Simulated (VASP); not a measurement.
# InP (F-43m) in VASP: notebook, part 2 of 2

VASP 6.6.1. The steps go on from the part before.

### 4 Single point, r2SCAN

This run uses another cell than the first one, of 25.78 Å³/atom.

Contents of POSCAR:

```
InP
1.0
    0.0000000000      2.9541317328      2.9541317328
    2.9541317328      0.0000000000      2.9541317328
    2.9541317328      2.9541317328      0.0000000000
In P
1 1
Direct
    0.0000000000      0.0000000000      0.0000000000
    0.7500000000      0.7500000000      0.7500000000
```

Contents of INCAR.step1:

```
SYSTEM = InP
  ALGO = Normal
  EDIFF = 1E-5
  ENCUT = 550
  GGA = PE
  GGA_COMPAT = .FALSE.
  ISMEAR = 0
  LASPH = .TRUE.
  LCHARG = .FALSE.
  LREAL = .FALSE.
  LWAVE = .TRUE.
  NBANDS = 16
  NELM = 120
  PREC = Accurate
  SIGMA = 0.01
```

Contents of INCAR.step2:

```
SYSTEM = InP
  ALGO = Normal
  EDIFF = 1E-6
  ENCUT = 550
  GGA_COMPAT = .FALSE.
  ISIF = 2
  ISMEAR = 0
  ISTART = 1
  LASPH = .TRUE.
  LCHARG = .FALSE.
  LMIXTAU = .TRUE.
  LREAL = .FALSE.
  LWAVE = .FALSE.
  METAGGA = R2SCAN
  NBANDS = 16
  NELM = 120
  PREC = Accurate
  SIGMA = 0.01
```

Contents of KPOINTS:

```
k-points
0
G
  8 8 8
  0 0 0
```

Potentials or basis: VASP PAW PBE potentials, release 64 (In_d, P).

The run is started by

```console
> cat potpaw_PBE.64/In_d/POTCAR potpaw_PBE.64/P/POTCAR > POTCAR
> cp INCAR.step1 INCAR
> mpirun -np 1 vasp_std > vasp.out
> cp INCAR.step2 INCAR
> mpirun -np 1 vasp_std > vasp.out
```

OUTCAR:

```text
SYSTEM = InP
   EDIFF = 1E-6
   ENCUT = 550
   ISIF = 2
   ISMEAR = 0
   ISTART = 1
   LASPH = .TRUE.
   LREAL = .FALSE.
   METAGGA = R2SCAN
   NELM = 120
   PREC = Accurate

 ion  position               nearest neighbor table
   1  0.000  0.000  0.000-   2 2.56   2 2.56   2 2.56   2 2.56
   2  0.750  0.750  0.750-   1 2.56   1 2.56   1 2.56   1 2.56

  LATTYP: Found a face centered cubic cell.
 ALAT       =     5.9082634656

  Lattice vectors:

 A1 = (   0.0000000000,   2.9541317328,   2.9541317328)
 A2 = (   2.9541317328,   0.0000000000,   2.9541317328)
 A3 = (   2.9541317328,   2.9541317328,   0.0000000000)

Analysis of symmetry for initial positions (statically):
=====================================================================
 Subroutine PRICEL returns:
 Original cell was already a primitive cell.

 Routine SETGRP: Setting up the symmetry group for a
 face centered cubic supercell.

 Subroutine GETGRP returns: Found 24 space group operations
 (whereof 24 operations were pure point group operations)
 out of a pool of 48 trial point group operations.

The static configuration has the point symmetry T_d .
[... 160 lines left out ...]

 E-fermi :   4.8441     XC(G=0):  -9.7689

 val. band max:        4.7502220836   @ k =   0.0000   0.0000   0.0000
 cond. band min:       5.7782239422   @ k =   0.0000   0.0000   0.0000
 fundamental gap:      1.0280018586
 Fermi energy:         4.8441481098

 k-point     1 :       0.0000    0.0000    0.0000
  band No.  band energies     occupation
      1      -9.8608      2.00000
      2      -9.8608      2.00000
      3      -9.8608      2.00000
      4      -9.6944      2.00000
      5      -9.6944      2.00000
      6      -7.0825      2.00000
[... 433 lines left out ...]
      3      -9.7914      2.00000
      4      -9.7000      2.00000
      5      -9.6820      2.00000
      6      -5.0412      2.00000
[... 8 lines left out ...]
     15      15.9733      0.00000
     16      16.6284      0.00000

 [... further k-points ...]

------------------------ aborting loop because EDIFF is reached ----------------------------------------

  FORCE on cell =-STRESS in cart. coord.  units (eV):
  Direction    XX          YY          ZZ          XY          YZ          ZX
  --------------------------------------------------------------------------------------
  -------------------------------------------------------------------------------------
  Total       -0.0459724     -0.0459724     -0.0459724      0.0000000      0.0000000     -0.0000000
  in kB       -1.4285269     -1.4285269     -1.4285269      0.0000000      0.0000000     -0.0000000
  external PRESSURE =      -1.4285269 kB  Pullay stress =       0.0000000 kB

 VOLUME and BASIS-vectors are now :
 -----------------------------------------------------------------------------
  energy-cutoff  :      550.00
  volume of cell :       51.56
      direct lattice vectors                 reciprocal lattice vectors
     0.000000000  2.954131733  2.954131733    -0.169254470  0.169254470  0.169254470
     2.954131733  0.000000000  2.954131733     0.169254470 -0.169254470  0.169254470
     2.954131733  2.954131733  0.000000000     0.169254470  0.169254470 -0.169254470

 POSITION                                       TOTAL-FORCE (eV/Angst)
 -----------------------------------------------------------------------------------
      0.00000      0.00000      0.00000        -0.000000     -0.000000     -0.000000
      4.43120      4.43120      4.43120         0.000000      0.000000      0.000000
 -----------------------------------------------------------------------------------
    total drift:                                0.000000      0.000000      0.000000

  FREE ENERGIE OF THE ION-ELECTRON SYSTEM (eV)
  ---------------------------------------------------
  free  energy   TOTEN  =       -32.2976929811 eV

  energy  without entropy=      -32.2976929811  energy(sigma->0) =      -32.29769298
```

OSZICAR.step1:

```text
N       E                     dE             d eps       ncg     rms          rms(c)
DAV:   1     0.115106053509E+03    0.11511E+03   -0.86123E+03   928   0.130E+03
DAV:   2    -0.103425142200E+01   -0.11614E+03   -0.11084E+03  1056   0.308E+02
DAV:   3    -0.859963372710E+01   -0.75654E+01   -0.75338E+01  1216   0.754E+01
DAV:   4    -0.880131269135E+01   -0.20168E+00   -0.20161E+00  1160   0.135E+01
DAV:   5    -0.881164966440E+01   -0.10337E-01   -0.10337E-01  1376   0.259E+00    0.548E+00
DAV:   6    -0.842494636201E+01    0.38670E+00   -0.61924E-01  1496   0.126E+01    0.329E+00
DAV:   7    -0.839814617346E+01    0.26800E-01   -0.15637E-01  1336   0.305E+00    0.123E+00
DAV:   8    -0.839863740464E+01   -0.49123E-03   -0.14930E-02  1192   0.144E+00    0.299E-01
DAV:   9    -0.839926692574E+01   -0.62952E-03   -0.13115E-03  1136   0.401E-01    0.150E-01
DAV:  10    -0.839941509260E+01   -0.14817E-03   -0.23595E-04  1408   0.188E-01    0.100E-01
DAV:  11    -0.839949226009E+01   -0.77167E-04   -0.11535E-04  1112   0.909E-02    0.418E-02
DAV:  12    -0.839949165275E+01    0.60734E-06   -0.73957E-06   856   0.286E-02
   1 F= -.83994917E+01 E0= -.83994917E+01  d E =-.281251E-14
```

It took 59 s on 1 thread of Intel Xeon 8481C, shared host; peak memory 0.19 GiB.

What came out:

```
Free energy            : -32.2977 eV
Pressure               : -0.1 GPa
Band gap on the k mesh : 1.03 eV
```

Levels at points of the mesh, in eV from the valence-band top:
```tsv
k point	band 7	band 8	band 9	band 10	band 11	band 12
(0.00, 0.00, 0.00)	0.00	0.00	0.00	1.03	4.44	4.44
(0.50, 0.00, 0.00)	-5.75	-0.97	-0.97	1.80	5.16	5.16
(0.50, 0.50, 0.00)	-5.77	-2.33	-2.33	2.05	2.55	9.72
```

Caveat: the PAW data sets were made with another functional, which shifts forces and pressure a little; spin-orbit coupling is left out, which moves the levels of the heavy elements.

### 5 The runs side by side

| task | level | cell | cutoff (eV) | smearing | gap on the mesh (eV) | pressure (GPa) |
| --- | --- | --- | --- | --- | --- | --- |
| relaxation of cell and atoms | r2SCAN | relaxed from a = 4.175 Å, angles 60.0°, 2 atoms | 550 | gaussian 0.01 eV | 1.04 | 0.0 |
| single point | PBE | a = 4.178 Å, angles 60.0°, 2 atoms | 500 | fermi-dirac 0.01 eV | 0.58 | 1.6 |
| single point | r2SCAN | a = 4.178 Å, angles 60.0°, 2 atoms | 550 | gaussian 0.01 eV | 1.03 | -0.1 |

Alike in all rows: potentials or basis VASP PAW PBE potentials, release 64 (In_d, P); no spin polarisation; k mesh 8 × 8 × 8.

Caveats: spin-orbit coupling is left out, which moves the levels of the heavy elements; the PAW data sets were made with another functional, which shifts forces and pressure a little (at least some runs); the relaxation stopped at its first step, so nothing moved (at least some runs); semilocal functionals underestimate gaps, and a narrow one can read as zero (at least some runs).

Total energies depend on the potentials used, so only differences within one code and one set of settings carry meaning.
